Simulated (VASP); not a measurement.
# H (Fm-3m) in VASP: a series of runs, part 2 of 2

VASP 6.6.1. The steps go on from the part before.

## Step 3: Electric field gradients, PBE

This run uses another cell than the first one, of 2.98 Å³/atom, 1.042 times its volume.

Input file INCAR:

```
SYSTEM = H
PREC = Accurate
ENCUT = 520
EDIFF = 1E-8
ISMEAR = -1
SIGMA = 0.05
LREAL = .FALSE.
LASPH = .TRUE.
NELM = 80
ALGO = Normal
ISIF = 2
LWAVE = .FALSE.
LCHARG = .FALSE.
GGA = PE
LEFG = .TRUE.
NBANDS = 6
```

Input file KPOINTS:

```
regular mesh
0
G
  20 20 20
  0 0 0
```

Input file POSCAR:

```
H
1.0
    0.0000000000      1.1418383380      1.1418383380
    1.1418383380      0.0000000000      1.1418383380
    1.1418383380      1.1418383380      0.0000000000
H
1
Direct
    0.0000000000      0.0000000000      0.0000000000
```

Potentials or basis: VASP PAW PBE potentials, release 64 (H).

Command:

```bash
$ cat potpaw_PBE.64/H/POTCAR > POTCAR
$ mpirun -np 1 vasp_std > vasp.out
```

OUTCAR:

```text
SYSTEM = H
   PREC = Accurate
   ENCUT = 520
   EDIFF = 1E-8
   ISMEAR = -1
   LREAL = .FALSE.
   LASPH = .TRUE.
   NELM = 80
   ISIF = 2
   GGA = PE

 ion  position               nearest neighbor table
   1  0.000  0.000  0.000-

  LATTYP: Found a face centered cubic cell.
 ALAT       =     2.2836766760

  Lattice vectors:

 A1 = (   0.0000000000,   1.1418383380,   1.1418383380)
 A2 = (   1.1418383380,   0.0000000000,   1.1418383380)
 A3 = (   1.1418383380,   1.1418383380,   0.0000000000)

Analysis of symmetry for initial positions (statically):
=====================================================================
 Subroutine PRICEL returns:
 Original cell was already a primitive cell.

 Routine SETGRP: Setting up the symmetry group for a
 face centered cubic supercell.

 Subroutine GETGRP returns: Found 48 space group operations
 (whereof 48 operations were pure point group operations)
 out of a pool of 48 trial point group operations.

The static configuration has the point symmetry O_h .

Analysis of symmetry for dynamics (positions and initial velocities):
=====================================================================
 Subroutine PRICEL returns:
 Original cell was already a primitive cell.

 Routine SETGRP: Setting up the symmetry group for a
 face centered cubic supercell.

 Subroutine GETGRP returns: Found 48 space group operations
 (whereof 48 operations were pure point group operations)
 out of a pool of 48 trial point group operations.

The dynamic configuration has the point symmetry O_h .

 Subroutine INISYM returns: Found 48 space group operations
[... 139 lines left out ...]

  energy without entropy =       -2.14452868  energy(sigma->0) =       -2.14505898

 E-fermi :   2.9357     XC(G=0): -11.1000

 val. band max:        2.9018784998   @ k =   0.5000   0.1000   0.0500
 cond. band min:       2.9769766265   @ k =  -0.2500   0.3000   0.0500
 fundamental gap:      0.0750981267
 Fermi energy:         2.9357076623

 k-point     1 :       0.0000    0.0000    0.0000
  band No.  band energies     occupation
      1     -13.5082      2.00000
      2      58.1634      0.00000
      3      73.6694      0.00000
      4      73.6694      0.00000
      5      73.6694      0.00000
      6      77.0476      0.00000
[... 199 lines left out ...]
 k-point    24 :      -0.3500    0.0500    0.0000
  band No.  band energies     occupation
      1      -2.2891      2.00000
      2      21.8299      0.00000
      3      54.4247      0.00000
      4      64.4634      0.00000
      5      67.8528      0.00000
      6      71.5161      0.00000

 [... further k-points ...]
[... 5 lines left out ...]
  --------------------------------------------------------------------------------------
  -------------------------------------------------------------------------------------
  Total       -0.0135815     -0.0135815     -0.0135815     -0.0000000     -0.0000000     -0.0000000
  in kB       -7.3082792     -7.3082792     -7.3082792     -0.0000000     -0.0000000     -0.0000000
  external PRESSURE =      -7.3082792 kB  Pullay stress =       0.0000000 kB

 VOLUME and BASIS-vectors are now :
 -----------------------------------------------------------------------------
  energy-cutoff  :      520.00
  volume of cell :        2.98
      direct lattice vectors                 reciprocal lattice vectors
     0.000000000  1.141838338  1.141838338    -0.437890359  0.437890359  0.437890359
     1.141838338  0.000000000  1.141838338     0.437890359 -0.437890359  0.437890359
     1.141838338  1.141838338  0.000000000     0.437890359  0.437890359 -0.437890359

 POSITION                                       TOTAL-FORCE (eV/Angst)
 -----------------------------------------------------------------------------------
      0.00000      0.00000      0.00000         0.000000      0.000000      0.000000
 -----------------------------------------------------------------------------------
    total drift:                               -0.000000     -0.000000     -0.000000

  FREE ENERGIE OF THE ION-ELECTRON SYSTEM (eV)
  ---------------------------------------------------
  free  energy   TOTEN  =        -2.1455892764 eV

  energy  without entropy=       -2.1445286755  energy(sigma->0) =       -2.14505898

 Electric field gradients (V/A^2)
---------------------------------------------------------------------
 ion       V_xx      V_yy      V_zz      V_xy      V_xz      V_yz
---------------------------------------------------------------------
   1      -0.000    -0.000     0.000    -0.001    -0.001    -0.001
---------------------------------------------------------------------

 Electric field gradients after diagonalization (V/A^2)
 (convention: |V_zz| > |V_xx| > |V_yy|)
----------------------------------------------------------------------
 ion       V_xx      V_yy      V_zz     asymmetry (V_yy - V_xx)/ V_zz
----------------------------------------------------------------------
   1       0.001     0.001    -0.002       0.000
----------------------------------------------------------------------

           NMR quadrupolar parameters

 Cq : quadrupolar parameter    Cq=e*Q*V_zz/h
 eta: asymmetry parameters     (V_yy - V_xx)/ V_zz
 Q  : nuclear electric quadrupole moment in mb (millibarn)
----------------------------------------------------------------------
 ion       Cq(MHz)       eta       Q (mb)
----------------------------------------------------------------------
   1      -0.000       0.000       1.000
----------------------------------------------------------------------
```

stdout:

```text
POSCAR found type information on POSCAR H
 POSCAR found :  1 types and       1 ions
 scaLAPACK will be used
 LDA part: xc-table for (Slater+PW92), standard interpolation
 POSCAR, INCAR and KPOINTS ok, starting setup
 FFT: planning ... GRIDC
 FFT: planning ... GRID_SOFT
 FFT: planning ... GRID
 WAVECAR not read
 entering main loop
ion   1
```

Run time: 1.9 s. Hardware: 1 thread of Intel Xeon 6975P-C, shared host; peak memory 0.1 GiB.

What came out:

```
Free energy : -2.1456 eV
Pressure    : -0.7 GPa
```

Caveat: without QUAD_EFG the Cq values of the log hold for a quadrupole moment of 1 mb, not for the nuclei.
